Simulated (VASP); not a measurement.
Write the native input for VASP 6.6.1 that does the following.

```yaml
Task: single point
Functional: PBE
Potentials_or_basis: VASP PAW PBE potentials, release 64 (Ca_sv)
Cutoff: 520 eV
k_mesh: 11 × 11 × 11
Occupations: fermi-dirac, width 0.03 eV
Spin: no spin polarisation
Dipole_correction: no
Further_INCAR_settings: ALGO = Normal; EDIFF = 1e-06; NBANDS = 11
```

The structure of Ca lies in POSCAR:

```
Ca
1.0
    0.0000000000      2.7062294996      2.7062294996
    2.7062294996      0.0000000000      2.7062294996
    2.7062294996      2.7062294996      0.0000000000
Ca
1
Direct
    0.0000000000      0.0000000000      0.0000000000
```

This cell differs from its parent crystal: volume scaled by 0.9405.

The input as run:

INCAR

```
SYSTEM = Ca
ALGO = Normal
EDIFF = 1E-6
ENCUT = 520
GGA = PE
ISIF = 2
ISMEAR = -1
LASPH = .True.
LCHARG = .False.
LREAL = .False.
LWAVE = .False.
NBANDS = 11
NELM = 60
PREC = Accurate
SIGMA = 0.03
```

KPOINTS

```
k-points
0
Gamma
  11 11 11
  0 0 0
```

Potentials or basis: VASP PAW PBE potentials, release 64 (Ca_sv).

Command:

```console
$ cat potpaw_PBE.64/Ca_sv/POTCAR > POTCAR
$ mpirun -np 1 vasp_std > vasp.out
```

Results of the run:

The pressure is 1.2 GPa and the band gap on the k mesh is zero (band 5 reaches 2.33 eV, above the bottom of band 6 at 2.14 eV).

Run time: 13 s on 1 thread of Intel(R) Xeon(R) Platinum 8259CL CPU @ 2.50GHz (Skylake/Cascade Lake) (shared host), peak memory 0.16 GiB.
